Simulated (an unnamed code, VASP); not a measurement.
**Two plane-wave programs on AlN**

Contents of INCAR:

```
PREC     = Accurate       # precision mode
ENCUT    = 520            # plane-wave cutoff, eV
EDIFF    = 1E-6           # SCF threshold, eV
ISMEAR   = 0              # smearing method
SIGMA    = 0.05           # smearing width, eV
LREAL    = F              # projectors in reciprocal space
LASPH    = T              # aspherical terms in the spheres
NELM     = 100            # most SCF steps
ALGO     = Normal         # electronic algorithm
ISIF     = 2              # what is computed and relaxed
LWAVE    = F              # write WAVECAR
LCHARG   = F              # write CHGCAR
IBRION   = 2              # ionic algorithm
NSW      = 50             # ionic steps
EDIFFG   = -0.01          # ionic threshold
```

File KPOINTS:

```
Automatic mesh
0
Gamma
  9 9 6
```

The input POSCAR:

```
AlN
1.0
    3.0886152983      0.0000000000     -0.1544307649
   -1.5443076491      2.6748193108      0.0772153825
   -0.2471792133      0.0000000000      4.7458408954
Al N
2 2
Direct
    0.3333333333      0.6666666667      0.0015210172
    0.6666666667      0.3333333333      0.5015210172
    0.3333333333      0.6666666667      0.3834789828
    0.6666666667      0.3333333333      0.8834789828
```

Input for the unnamed code:

```yaml
crystal:
  lattice:
    - [3.0886152983, 0.0, -0.1544307649]
    - [-1.5443076491, 2.6748193108, 0.0772153825]
    - [-0.2471792133, 0.0, 4.7458408954]
  atoms:
    - { symbol: Al, position: [0.3333333333, 0.6666666667, 0.0015210172] }
    - { symbol: Al, position: [0.6666666667, 0.3333333333, 0.5015210172] }
    - { symbol: "N", position: [0.3333333333, 0.6666666667, 0.3834789828] }
    - { symbol: "N", position: [0.6666666667, 0.3333333333, 0.8834789828] }
basis:
  ecutwfc: 520.0
kpoints:
  mp_grid: { grid: [9, 9, 6] }
hamiltonian:
  xc: lda
  pseudopotentials: { kind: paw, paw: { folder: soft_1 } }
scf:
  occupations: { method: gaussian, width: 0.05 }
output:
  forces: true
  stress: true
  eigenvalues: true
relax:
  adjacent_minimum: "off"
  f_tol: 0.01
  max_steps: 30
```

Change from the starting cell: engineering shear strain xz -0.1000, normal strain along z -0.0400.

Alike in both runs: task relaxation of the atoms; functional LDA; k mesh 9 × 9 × 6; occupations gaussian, width 0.05 eV; no spin polarisation.

```csv
,VASP,unnamed code
version,VASP 6.6.1,unnamed code
potentials or method,"VASP PAW LDA potentials, release 64 (Al, N)","scalar-relativistic, plane waves, PAW"
plane-wave cutoff (eV),520,520
valence electrons in the cell,16,16
```

```tsv
	VASP	unnamed code	unnamed code less VASP
gap on the k mesh at the Fermi level, each at its own relaxed structure (eV)	4.19	4.19	-0.004
```

The unnamed code warns that its potentials were made for another functional, while VASP's fit it. LDA's correlation is that of Perdew and Zunger in VASP and of Perdew and Wang (1992) in the unnamed code. The unnamed code's warnings: stress scf threshold loose.

Time and hardware:

|  | unnamed code | VASP |
| --- | --- | --- |
| wall time | 33 s | not given |
| run on | 1 thread | 1 core |
| processor | Intel Xeon Platinum 8259CL (Skylake/Cascade Lake) | Intel Xeon Platinum 8275CL (Skylake/Cascade Lake) |
| launch command | `dft run input.yaml --threads 1 --pin off --max-ram 2048MiB --backend cpu --events-out ev --progress --plain --runs-dir out` | `mpirun -np 1 vasp_std > vasp.out` |

Each time is that of a single run on a shared host, so it is rough. The unnamed code's time covers its whole relaxation, of 5 steps. The unnamed code was a development build.
